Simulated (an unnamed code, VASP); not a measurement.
One calculation of SnSe2, two programs

```
Sn Se
1.0
     3.87175    0.00000    0.00000
    -1.93587    3.35303    0.00000
     0.00000    0.00000    6.98808
Sn Se
1 2
Direct
  0.00000 0.00000 0.00000
  0.33333 0.66667 0.22815
  0.66667 0.33333 0.77185
```

Alike in both runs: functional PBE; k mesh 12 × 12 × 4; occupations gaussian, width 0.02 eV; no spin polarisation.

The unnamed code relaxed the structure, and its values are those at the end. VASP's run is a single point on that final structure, the one shown.

|  | VASP | unnamed code |
| --- | --- | --- |
| version | VASP 6.6.1 | unnamed code |
| potentials or method | VASP PAW PBE potentials, release 64 (Sn_d, Se) | scalar-relativistic, plane waves, PAW |
| plane-wave cutoff (eV) | 520 | 420 |
| valence electrons in the cell | 26 | 46 |

```tsv
	VASP	unnamed code	unnamed code less VASP
gap on the k mesh at the Fermi level (eV)	0.70	0.70	+0.002
least direct gap on the mesh (eV)	1.08	1.08	+0.002
pressure (GPa)	0.1	0.0	-0.05
rms of the force components (eV/Å)	0.007	0.002	-0.0058
```

VASP's potentials hold 26 valence electrons a cell and the unnamed code's 46, so a difference there can come from the potentials and not from the codes.

Time and hardware:

- unnamed code: 33 s of wall time on 1 thread of an AMD EPYC 9R45 (Zen 5), started by `dft run input.yaml --threads 1 --pin off --max-ram 2560MiB --backend cpu --events-out ev --progress --plain --runs-dir out`.

Each time is that of a single run on a host shared with other jobs, which can slow it. The unnamed code's time covers its whole relaxation, of 8 steps. The unnamed code was a development build. These times show the scale of the cost.
